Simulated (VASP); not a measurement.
A run of VASP 6.6.1 is set up as follows.

File INCAR:

```
  PREC = Accurate
  ENCUT = 500
  EDIFF = 1E-6
  ISMEAR = 1
  SIGMA = 0.15
  LREAL = F
  LASPH = T
  NELM = 120
  ALGO = Normal
  ISIF = 2
  LWAVE = F
  LCHARG = F
  GGA = PS
  NBANDS = 14
  GGA_COMPAT = F
```

KPOINTS

```
regular mesh
0
Gamma
  13 13 13
```

POSCAR

```
NbH2
1.0
    0.0000000000      2.2815000000      2.2662900000
    2.2815000000      0.0000000000      2.2662900000
    2.2815000000      2.2815000000      0.0000000000
Nb H
1 2
Direct
    0.0000000000      0.0000000000      0.0000000000
    0.2500000000      0.2500000000      0.2500000000
    0.7500000000      0.7500000000      0.7500000000
```

Potentials or basis: VASP PAW PBE potentials, release 64 (Nb_sv, H).

Launch:

```bash
$ cat potpaw_PBE.64/Nb_sv/POTCAR potpaw_PBE.64/H/POTCAR > POTCAR
$ mpirun -np 1 vasp_std > vasp.out
```

Question: What does it give for the pressure?

Answer: -4.7 GPa.

Question: What does it give for the band gap on the k mesh?

Answer: Zero (an odd number of electrons rules out a gap without spin polarisation).

Stress tensor (GPa, compression positive):
```
-4.98  0.00  0.00
 0.00 -4.98  0.00
 0.00  0.00 -4.11
```

Caveat: the cell stands under tension; the PAW data sets were made with another functional, which shifts forces and pressure a little; an odd number of electrons without spin polarisation forces a metal; a magnetic or distorted state may lie lower.

The PBEsol single point behind this (3 atoms in its input) needed 42 s of wall time on one MPI rank of Intel Xeon (Emerald Rapids). The host was shared with other jobs, which can slow a run.
